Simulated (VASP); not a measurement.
# BiO4 (Pm-3m) in VASP: relaxation of cell and atoms with PBE

Aim: the relaxation of cell and atoms of BiO4 with PBE.

Program: VASP 6.6.1. These are calculated values, not measurements. Logs are shortened: lines on timing, memory, paths and dates and some standing lists are left out, and cuts for length are marked.

## 1. The cell of the first run

Symmetry: Pm-3m, No. 221, cubic system. Conventional cell: a = 4.055 Å, b = 4.055 Å, c = 4.055 Å, α = 90.00°, β = 90.00°, γ = 90.00°. Within 2.7 Å of Bi (site symmetry m-3m) lie 6 O at 2.03 Å. Within 2.7 Å of O (site symmetry 4/mmm) lie 2 Bi at 2.03 Å. O (site symmetry m-3m) has 12 O at 2.87 Å and 8 Bi at 3.51 Å within 3.8 Å.

The cell was generated, and may not be a known phase.

## 2. Relaxation of cell and atoms, PBE

The input, INCAR:

```
  PREC = Accurate
  ENCUT = 600
  EDIFF = 1E-7
  ISMEAR = 0
  SIGMA = 0.2
  LREAL = F
  LASPH = T
  NELM = 120
  ALGO = Normal
  ISIF = 3
  LWAVE = F
  LCHARG = F
  GGA = PE
  IBRION = 2
  NSW = 36
  EDIFFG = -0.08
  GGA_COMPAT = F
  NELMIN = 4
```

The input, KPOINTS:

```
regular mesh
0
Gamma
  4 4 4
```

The input, POSCAR:

```
BiO4
1.0
    4.0548439100      0.0000000000      0.0000000000
    0.0000000000      4.0548439100      0.0000000000
    0.0000000000      0.0000000000      4.0548439100
Bi O
1 4
Direct
    0.0000000000      0.0000000000      0.0000000000
    0.5000000000      0.0000000000      0.0000000000
    0.0000000000      0.5000000000      0.0000000000
    0.0000000000      0.0000000000      0.5000000000
    0.5000000000      0.5000000000      0.5000000000
```

Potentials or basis: VASP PAW PBE potentials, release 64 (Bi_d, O).

Command:

```console
$ cat potpaw_PBE.64/Bi_d/POTCAR potpaw_PBE.64/O/POTCAR > POTCAR
$ mpirun -np 1 vasp_std > vasp.out
```

OUTCAR:

```text
PREC = Accurate
   ENCUT = 600
   EDIFF = 1E-7
   ISMEAR = 0
   LREAL = F
   LASPH = T
   NELM = 120
   ISIF = 3
   GGA = PE
   IBRION = 2
   NSW = 36
   EDIFFG = -0.08
   NELMIN = 4

 ion  position               nearest neighbor table
   1  0.000  0.000  0.000-   2 2.03   3 2.03   4 2.03   4 2.03   3 2.03   2 2.03
   2  0.500  0.000  0.000-   1 2.03   1 2.03
   3  0.000  0.500  0.000-   1 2.03   1 2.03
   4  0.000  0.000  0.500-   1 2.03   1 2.03
   5  0.500  0.500  0.500-

  LATTYP: Found a simple cubic cell.
 ALAT       =     4.0548439100

  Lattice vectors:

 A1 = (   4.0548439100,   0.0000000000,   0.0000000000)
 A2 = (   0.0000000000,   4.0548439100,   0.0000000000)
 A3 = (   0.0000000000,   0.0000000000,   4.0548439100)

Analysis of symmetry for initial positions (statically):
=====================================================================
 Subroutine PRICEL returns:
 Original cell was already a primitive cell.

 Routine SETGRP: Setting up the symmetry group for a
 simple cubic supercell.

 Subroutine GETGRP returns: Found 48 space group operations
 (whereof 48 operations were pure point group operations)
 out of a pool of 48 trial point group operations.

The static configuration has the point symmetry O_h .

Analysis of symmetry for dynamics (positions and initial velocities):
=====================================================================
 Subroutine PRICEL returns:
 Original cell was already a primitive cell.

 Routine SETGRP: Setting up the symmetry group for a
 simple cubic supercell.

 Subroutine GETGRP returns: Found 48 space group operations
 (whereof 48 operations were pure point group operations)
 out of a pool of 48 trial point group operations.

The dynamic configuration has the point symmetry O_h .

 Subroutine INISYM returns: Found 48 space group operations
 (whereof 48 operations are pure point group operations),
 and found     1 'primitive' translations

----------------------------------------------------------------------------------------

                                     Primitive cell

  volume of cell :      66.6688

  direct lattice vectors                    reciprocal lattice vectors
     4.054843910  0.000000000  0.000000000     0.246618618  0.000000000  0.000000000
     0.000000000  4.054843910  0.000000000     0.000000000  0.246618618  0.000000000
     0.000000000  0.000000000  4.054843910     0.000000000  0.000000000  0.246618618

  length of vectors
     4.054843910  4.054843910  4.054843910     0.246618618  0.246618618  0.246618618

  position of ions in fractional coordinates (direct lattice)
     0.000000000  0.000000000  0.000000000
     0.500000000  0.000000000  0.000000000
     0.000000000  0.500000000  0.000000000
     0.000000000  0.000000000  0.500000000
     0.500000000  0.500000000  0.500000000

  ion indices of the primitive-cell ions
   primitive index   ion index
                 1           1
                 2           2
                 3           3
                 4           4
                 5           5

----------------------------------------------------------------------------------------

 KPOINTS: regular mesh

Automatic generation of k-mesh.
 Grid dimensions read from file:
 generate k-points for:    4    4    4

 Generating k-lattice:

  Cartesian coordinates                     Fractional coordinates (reciprocal lattice)
     0.061654654  0.000000000  0.000000000     0.250000000  0.000000000  0.000000000
     0.000000000  0.061654654  0.000000000     0.000000000  0.250000000  0.000000000
     0.000000000  0.000000000  0.061654654     0.000000000  0.000000000  0.250000000

  Length of vectors
     0.061654654  0.061654654  0.061654654

  Shift w.r.t. Gamma in fractional coordinates (k-lattice)
     0.000000000  0.000000000  0.000000000

 Subroutine IBZKPT returns following result:
 ===========================================

 Found     10 irreducible k-points:

 Following reciprocal coordinates:
            Coordinates               Weight
  0.000000  0.000000  0.000000      1.000000
  0.250000  0.000000  0.000000      6.000000
  0.500000  0.000000  0.000000      3.000000
  0.250000  0.250000  0.000000     12.000000
  0.500000  0.250000  0.000000     12.000000
  0.500000  0.500000  0.000000      3.000000
  0.250000  0.250000  0.250000      8.000000
  0.500000  0.250000  0.250000     12.000000
  0.500000  0.500000  0.250000      6.000000
  0.500000  0.500000  0.500000      1.000000
   k-points           NKPTS =     10   k-points in BZ     NKDIM =     10   number of bands    NBANDS=     23
   number of dos      NEDOS =    301   number of ions     NIONS =      5
   total plane-waves  NPLWV =  32768
   dimension x,y,z NGX =    32 NGY =   32 NGZ =   32
   dimension x,y,z NGXF=    64 NGYF=   64 NGZF=   64
   ions per type =               1   4
   NGX,Y,Z   is equivalent  to a cutoff of  13.12, 13.12, 13.12 a.u.
   NGXF,Y,Z  is equivalent  to a cutoff of  26.24, 26.24, 26.24 a.u.
 SYSTEM =  unknown system
   PREC   = accura    normal or accurate (medium, high low for compatibility)
   ISTART =      0    job   : 0-new  1-cont  2-samecut
   ICHARG =      2    charge: 1-file 2-atom 10-const
   ISPIN  =      1    spin polarized calculation?
   LNONCOLLINEAR =      F non collinear calculations
   LSORBIT =      F    spin-orbit coupling
   LASPH  =      T    aspherical Exc in radial PAW
   ENCUT  =  600.0 eV  44.10 Ry    6.64 a.u.   8.10  8.10  8.10*2*pi/ulx,y,z
   NELM   =    120;   NELMIN=  4; NELMDL= -5     # of ELM steps
   EDIFF  = 0.1E-06   stopping-criterion for ELM
   LREAL  =      F    real-space projection
   EDIFFG = -.8E-01   stopping-criterion for IOM
   NSW    =     36    number of steps for IOM
   IBRION =      2    ionic relax: 0-MD 1-quasi-New 2-CG
   NFREE  =      1    steps in history (QN), initial steepest desc. (CG)
   ISIF   =      3    stress and relaxation
   ISYM   =      2    0-nonsym 1-usesym 2-fastsym
   POTIM  = 0.5000    time-step for ionic-motion
   TEBEG  =    0.0;   TEEND  =   0.0 temperature during run
   PSTRESS=    0.0 pullay stress
   NELECT =      39.0000    total number of electrons
   NUPDOWN=      -1.0000    fix difference up-down
   EMIN   =  10.00;   EMAX   =-10.00  energy-range for DOS
   EFERMI =   0.00;   METHOD = LEGACY
   ISMEAR =     0;   SIGMA  =   0.20  broadening in eV -4-tet -1-fermi 0-gaus
   EFERMI_NEDOS =   21; number of points for ismear=-14 and -15
   IALGO  =     38    algorithm
   IMIX   =      4    mixing-type and parameters
     AMIX     =   0.40;   BMIX     =  1.00
     AMIX_MAG =   1.60;   BMIX_MAG =  1.00
  volume/ion in A,a.u.               =      13.33        89.98
  Fermi-wavevector in a.u.,A,eV,Ry     =   1.369164  2.587345 25.505629  1.874611
  Thomas-Fermi vector in A             =   2.495064
   LORBIT       =      0    0 simple, 1 ext, 2 COOP (PROOUT), +10 PAW based schemes
   GGA     = PE    functional components
   LHFCALC =     F    Hartree Fock is set to
   AEXX    =    0.0000 exact exchange contribution
   IVDW    =     0    specifies the selected vdW correction
   LEPSILON=     F    determine dielectric tensor
   LRPA    =     F    only Hartree local field effects (RPA)
 conjugate gradient relaxation of ions
 non-spin polarized calculation
 Gauss-broadening in eV      SIGMA  =   0.20
  energy-cutoff  :      600.00
  volume of cell :       66.67
 maximum number of plane-waves:      2272
   NGX = 17   NGY = 17   NGZ = 17

--------------------------------------- Ionic step        1  -------------------------------------------

 number of electron      39.0000034 magnetization

 Free energy of the ion-electron system (eV)
  ---------------------------------------------------
  ext. energy  EPLUGINS =         0.00000000
  ---------------------------------------------------
  free energy    TOTEN  =       -20.13801470 eV

  energy without entropy =      -19.92872697  energy(sigma->0) =      -20.03337084

 E-fermi :   2.0543     XC(G=0): -10.2486

 val. band max:        2.0244376013   @ k =   0.5000   0.2500   0.2500
 cond. band min:       2.0692262352   @ k =   0.5000   0.0000   0.0000
 fundamental gap:      0.0447886338
 Fermi energy:         2.0543056140

 k-point     1 :       0.0000    0.0000    0.0000
  band No.  band energies     occupation
      1     -20.6323      2.00000
      2     -20.6323      2.00000
      3     -19.5679      2.00000
      4     -19.5679      2.00000
      5     -19.5679      2.00000
      6     -17.0465      2.00000
[... 15 lines left out ...]
     22       2.2401      0.18888
     23      11.8216      0.00000

 k-point     2 :       0.2500    0.0000    0.0000
  band No.  band energies     occupation
      1     -20.6313      2.00000
      2     -20.4618      2.00000
      3     -19.5793      2.00000
      4     -19.5793      2.00000
      5     -19.5676      2.00000
      6     -16.7352      2.00000
[... 284 lines left out ...]
 POSITION                                       TOTAL-FORCE (eV/Angst)
 -----------------------------------------------------------------------------------
      0.00000      0.00000      0.00000         0.000000      0.000000      0.000000
      2.10747     -0.00000     -0.00000         0.000000      0.000000      0.000000
     -0.00000      2.10747      0.00000         0.000000      0.000000      0.000000
     -0.00000     -0.00000      2.10747         0.000000     -0.000000      0.000000
      2.10747      2.10747      2.10747        -0.000000     -0.000000      0.000000
 -----------------------------------------------------------------------------------
    total drift:                                0.000000      0.000000     -0.000000

  FREE ENERGIE OF THE ION-ELECTRON SYSTEM (eV)
  ---------------------------------------------------
  free  energy   TOTEN  =       -20.2976974724 eV

  energy  without entropy=      -20.0471570326  energy(sigma->0) =      -20.17242725

--------------------------------------- Ionic step        3  -------------------------------------------

 number of electron      38.9999996 magnetization

 Free energy of the ion-electron system (eV)
  ---------------------------------------------------
  ext. energy  EPLUGINS =         0.00000000
  ---------------------------------------------------
  free energy    TOTEN  =       -20.31024163 eV

  energy without entropy =      -20.07048894  energy(sigma->0) =      -20.19036528

 E-fermi :   1.2145     XC(G=0):  -9.7990

 val. band max:        1.1855141374   @ k =   0.5000   0.2500   0.2500
 cond. band min:       1.2281556109   @ k =   0.5000   0.0000   0.0000
 fundamental gap:      0.0426414734
 Fermi energy:         1.2145455414

 k-point     1 :       0.0000    0.0000    0.0000
  band No.  band energies     occupation
      1     -21.2596      2.00000
      2     -21.2596      2.00000
      3     -20.4857      2.00000
      4     -20.4857      2.00000
      5     -20.4857      2.00000
      6     -17.2725      2.00000
[... 15 lines left out ...]
     22       1.3825      0.23505
     23      10.6310      0.00000

 k-point     2 :       0.2500    0.0000    0.0000
  band No.  band energies     occupation
      1     -21.2589      2.00000
      2     -21.1283      2.00000
      3     -20.4932      2.00000
      4     -20.4932      2.00000
      5     -20.4855      2.00000
      6     -17.0037      2.00000
[... 236 lines left out ...]
 VOLUME and BASIS-vectors are now :
 -----------------------------------------------------------------------------
  energy-cutoff  :      600.00
  volume of cell :       72.88
      direct lattice vectors                 reciprocal lattice vectors
     4.177074063 -0.000000000 -0.000000000     0.239402028  0.000000000  0.000000000
    -0.000000000  4.177074063  0.000000000     0.000000000  0.239402028  0.000000000
    -0.000000000 -0.000000000  4.177074063     0.000000000 -0.000000000  0.239402028

 POSITION                                       TOTAL-FORCE (eV/Angst)
 -----------------------------------------------------------------------------------
      0.00000      0.00000      0.00000         0.000000      0.000000      0.000000
      2.08854     -0.00000     -0.00000         0.000000      0.000000      0.000000
     -0.00000      2.08854      0.00000         0.000000      0.000000      0.000000
     -0.00000     -0.00000      2.08854         0.000000     -0.000000      0.000000
      2.08854      2.08854      2.08854        -0.000000     -0.000000      0.000000
 -----------------------------------------------------------------------------------
    total drift:                                0.000000      0.000000     -0.000000

  FREE ENERGIE OF THE ION-ELECTRON SYSTEM (eV)
  ---------------------------------------------------
  free  energy   TOTEN  =       -20.3102416257 eV

  energy  without entropy=      -20.0704889359  energy(sigma->0) =      -20.19036528

 reached required accuracy - stopping structural energy minimisation
```

It took 42 s on 1 thread of Intel Xeon 8481C, shared host; peak memory 0.19 GiB.

What came out:

| Quantity | Value |
| --- | --- |
| Free energy | -20.3102 eV |
| Relaxed volume | 14.58 Å³/atom |
| Relaxed cell | a = 4.177 Å, b = 4.177 Å, c = 4.177 Å, α = 90.00°, β = 90.00°, γ = 90.00° |
| Space group after relaxing (to 0.1 Å) | Pm-3m (No. 221) |
| Energy gained by relaxing | 34.4 meV/atom |
| Ionic steps | 3 |
| Pressure after relaxing | 0.1 GPa |
| Band gap on the k mesh | zero (an odd number of electrons rules out a gap without spin polarisation) |

The path:
| step | energy change (eV) | largest force (eV/Å) | pressure (GPa) | volume (Å³) |
| --- | --- | --- | --- | --- |
| 1 | 0.0000 | 0.0000 | 9.83 | 66.67 |
| 2 | -0.1597 | 0.0000 | -2.04 | 74.88 |
| 3 | -0.1722 | 0.0000 | 0.09 | 72.88 |

Final structure:
```yaml
crystal:
  lattice:
    - [4.17707, 0.00000, 0.00000]
    - [0.00000, 4.17707, 0.00000]
    - [0.00000, 0.00000, 4.17707]
  atoms:
    - { symbol: Bi, position: [0.00000, 0.00000, 0.00000] }
    - { symbol: O, position: [0.50000, 0.00000, 0.00000] }
    - { symbol: O, position: [0.00000, 0.50000, 0.00000] }
    - { symbol: O, position: [0.00000, 0.00000, 0.50000] }
    - { symbol: O, position: [0.50000, 0.50000, 0.50000] }
```

Levels at points of the mesh, in eV from the Fermi level:
```
           k point  band 15  band 16  band 17  band 18  band 19  band 20  band 21  band 22  band 23
(0.00, 0.00, 0.00)    -1.42    -1.42    -0.73    -0.73    -0.73     0.17     0.17     0.17     9.42
(0.50, 0.00, 0.00)    -1.35    -0.90    -0.82    -0.82    -0.65     0.01     0.01     2.10     8.47
(0.50, 0.50, 0.00)    -1.08    -0.87    -0.87    -0.54     0.05     0.05     0.07     4.04     7.58
(0.50, 0.50, 0.50)    -1.07     0.07     0.07     0.07     0.20     0.20     0.20     5.70     6.41
```

Caveat: the k points lie up to 0.38 Å⁻¹ apart in the final cell, too coarse for converged energies and pressures of a metal; spin-orbit coupling is left out, which moves the levels of the heavy elements; an odd number of electrons without spin polarisation forces a metal; a magnetic or distorted state may lie lower.

The gap in the log of VASP goes by the Fermi energy; the results here count the filled bands.